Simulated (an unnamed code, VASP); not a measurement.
**One calculation of Ti14Sn, two programs**

INCAR

```
SYSTEM = Ti14Sn
ALGO = Normal
EDIFF = 1E-6
ENCUT = 400
GGA_COMPAT = .FALSE.
ISIF = 2
ISMEAR = 1
LASPH = .TRUE.
LCHARG = .TRUE.
LELF = .TRUE.
LREAL = .FALSE.
LVHAR = .TRUE.
LWAVE = .FALSE.
NBANDS = 104
NELM = 120
PREC = Accurate
SIGMA = 0.1
```

KPOINTS

```
k-points
0
G
  4 4 2
  0 0 0
```

The input POSCAR:

```
Ti14Sn
1.0
    5.8787149800      0.0000000600      0.0000000000
   -2.9393575400      5.0911164800      0.0000000000
    0.0000000000      0.0000000000      9.2970418700
Ti Sn
14 1
Direct
    0.1626129700      0.3333834300      0.1189968600
    0.3362130900      0.1568245900      0.8763298800
    0.1716538400      0.8269484800      0.1216971800
    0.3377694600      0.6691378000      0.3823155500
    0.1476651200      0.8186198400      0.6278447600
    0.3343089300      0.6586322400      0.8711288800
    0.6661102000      0.3244241100      0.1206170800
    0.8266597200      0.1638319700      0.3802557500
    0.6654452100      0.3537622800      0.6275045900
    0.8403959400      0.1693049600      0.8700227700
    0.6635587900      0.8379136200      0.1160586300
    0.8281927000      0.6663444900      0.3690742400
    0.6790408900      0.8340586600      0.6268254700
    0.8355831700      0.6637530600      0.8766136900
    0.3234393000      0.1680403000      0.3794524800
```

Input for the unnamed code:

```yaml
crystal:
  lattice:
    - [5.87871498, 6.0e-08, 0.0]
    - [-2.93935754, 5.09111648, 0.0]
    - [0.0, 0.0, 9.29704187]
  atoms:
    - { symbol: Ti, position: [0.16261297, 0.33338343, 0.11899686] }
    - { symbol: Sn, position: [0.3234393, 0.1680403, 0.37945248] }
    - { symbol: Ti, position: [0.33621309, 0.15682459, 0.87632988] }
    - { symbol: Ti, position: [0.17165384, 0.82694848, 0.12169718] }
    - { symbol: Ti, position: [0.33776946, 0.6691378, 0.38231555] }
    - { symbol: Ti, position: [0.14766512, 0.81861984, 0.62784476] }
    - { symbol: Ti, position: [0.33430893, 0.65863224, 0.87112888] }
    - { symbol: Ti, position: [0.6661102, 0.32442411, 0.12061708] }
    - { symbol: Ti, position: [0.82665972, 0.16383197, 0.38025575] }
    - { symbol: Ti, position: [0.66544521, 0.35376228, 0.62750459] }
    - { symbol: Ti, position: [0.84039594, 0.16930496, 0.87002277] }
    - { symbol: Ti, position: [0.66355879, 0.83791362, 0.11605863] }
    - { symbol: Ti, position: [0.8281927, 0.66634449, 0.36907424] }
    - { symbol: Ti, position: [0.67904089, 0.83405866, 0.62682547] }
    - { symbol: Ti, position: [0.83558317, 0.66375306, 0.87661369] }
basis:
  ecutwfc: 420
  xc_grid: 2
hamiltonian:
  xc: lda
  pseudopotentials: { kind: paw, paw: { folder: soft_1 } }
kpoints:
  mp_grid: { grid: [4, 4, 2] }
scf:
  occupations: { method: methfessel_paxton, width: 0.1 }
  max_iter: 190
output:
  forces: true
  eigenvalues: true
checkpoint:
  write: "../q0.start.lda.run"
  compress: false
  write_wavefunctions: false
  write_every: 100000
```

Alike in both runs: task single point; functional LDA; k mesh 4 × 4 × 2; occupations methfessel-paxton of order 1, width 0.1 eV; no spin polarisation.

|  | VASP | unnamed code |
| --- | --- | --- |
| version | VASP 6.6.1 | unnamed code |
| potentials or method | VASP PAW LDA potentials, release 64 (Ti_sv, Sn_d), cutoff 400 eV | plane-wave PAW DFT |
| valence electrons in the cell | 182 | 182 |

```csv
,VASP,unnamed code,unnamed code less VASP
rms of the force components (eV/Å),0.060,0.060,+0.0007
```

The unnamed code warns that its potentials were made for another functional, while VASP's fit it. LDA's correlation is that of Perdew and Zunger in VASP and of Perdew and Wang (1992) in the unnamed code.

Cost of the runs:

- unnamed code: 5.7 s of wall time on 8 threads of an Intel Xeon 6975P-C (Granite Rapids), started by `dft run input.yaml --threads 8 --pin off --max-ram 19783MiB --backend cpu --events-out ev --progress --plain --runs-dir out`.

Each time is that of a single run on a shared host, so it is rough. A time includes anything else that the run computed. The unnamed code was a development build.
